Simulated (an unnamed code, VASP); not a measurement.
## InGa in VASP and in the unnamed code

```xyz
2
Lattice="0.0000 3.0213 3.0213 3.0213 0.0000 3.0213 3.0213 3.0213 0.0000" Properties=species:S:1:pos:R:3 pbc="T T T"
In    0.0000    0.0000    0.0000
Ga    1.5106    1.5106    1.5106
```

Alike in both runs: task single point; functional r2SCAN; k mesh 10 × 10 × 10; no spin polarisation.

|  | VASP | unnamed code |
| --- | --- | --- |
| version | VASP 6.6.1 | unnamed code |
| potentials or method | VASP PAW PBE potentials, release 64 (In_d, Ga_d) | PAW plane waves |
| plane-wave cutoff (eV) | 550 | 500 |
| occupations | fermi-dirac, width 0.1 eV | fermi-dirac |
| valence electrons in the cell | 26 | 26 |

VASP gave:

* pressure (GPa): 3.2

Problem. What did the unnamed code give for the same quantities?

Solution. Pressure (GPa): 3.4.

VASP's potentials were made for PBE, not for r2SCAN.
